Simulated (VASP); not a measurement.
Write the native input for VASP 6.6.1 that does the following.

```
Task                   : relaxation of shape and atoms at fixed volume
Functional             : r2SCAN
Potentials or basis    : VASP PAW PBE potentials, release 64 (Ti_sv, O)
Cutoff                 : 600 eV
k mesh                 : 18 × 18 × 10
Occupations            : gaussian, width 0.1 eV
Spin                   : no spin polarisation
Dipole correction      : no
Further INCAR settings : ALGO = Normal; EDIFF = 1e-06; IBRION = 2; EDIFFG = -0.01; NSW = 50; ISIF = 4
```

Crystal: Ti2O.

```xyz
3
Lattice="2.8572 0.0000 0.0000 -1.4286 2.4744 0.0000 0.0000 0.0000 4.6745" Properties=species:S:1:pos:R:3 pbc="T T T"
Ti    1.4286    0.8248    1.2641
Ti    0.0000    1.6496    3.4104
O     0.0000    0.0000    0.0000
```

The input as run:

POSCAR

```
Ti2O
1.0
    2.8571828769      0.0000000000      0.0000000000
   -1.4285914384      2.4743929547      0.0000000000
    0.0000000000      0.0000000000      4.6745325031
Ti O
2 1
Direct
    0.6666666667      0.3333333333      0.2704313578
    0.3333333333      0.6666666667      0.7295686422
    0.0000000000      0.0000000000      0.0000000000
```

INCAR.step1

```
  PREC = Accurate
  ENCUT = 600
  ISMEAR = 0
  SIGMA = 0.1
  LREAL = F
  LASPH = T
  NELM = 100
  GGA = PE
  ALGO = Normal
  EDIFF = 1E-4
  LWAVE = T
  LCHARG = F
  KPAR = 4
```

INCAR.step2

```
  PREC = Accurate
  ENCUT = 600
  EDIFF = 1E-6
  ISMEAR = 0
  SIGMA = 0.1
  LREAL = F
  LASPH = T
  NELM = 100
  ALGO = Normal
  ISIF = 4
  LWAVE = F
  LCHARG = F
  METAGGA = R2SCAN
  LMIXTAU = T
  IBRION = 2
  NSW = 50
  EDIFFG = -0.01
  ISTART = 1
  KPAR = 4
```

KPOINTS

```
regular mesh
0
Gamma
  18 18 10
```

Potentials or basis: VASP PAW PBE potentials, release 64 (Ti_sv, O).

Command:

```bash
$ cat potpaw_PBE.64/Ti_sv/POTCAR potpaw_PBE.64/O/POTCAR > POTCAR
$ cp INCAR.step1 INCAR
$ mpirun -np 4 vasp_std > vasp.out
$ cp INCAR.step2 INCAR
$ mpirun -np 4 vasp_std > vasp.out
```

It gave:

* Energy gained by relaxing: 0.4 meV/atom
* Ionic steps: 4
* Pressure after relaxing: 23.9 GPa
* Band gap on the k mesh: zero (bands 15 and 16 overlap by 1.06 eV)

Caveat: the PAW data sets were made with another functional, which shifts forces and pressure a little.

It took 18 min on 4 MPI ranks on Oxide Virtual Turin-like Processor, with other jobs on the host, peak memory 0.32 GiB a rank.
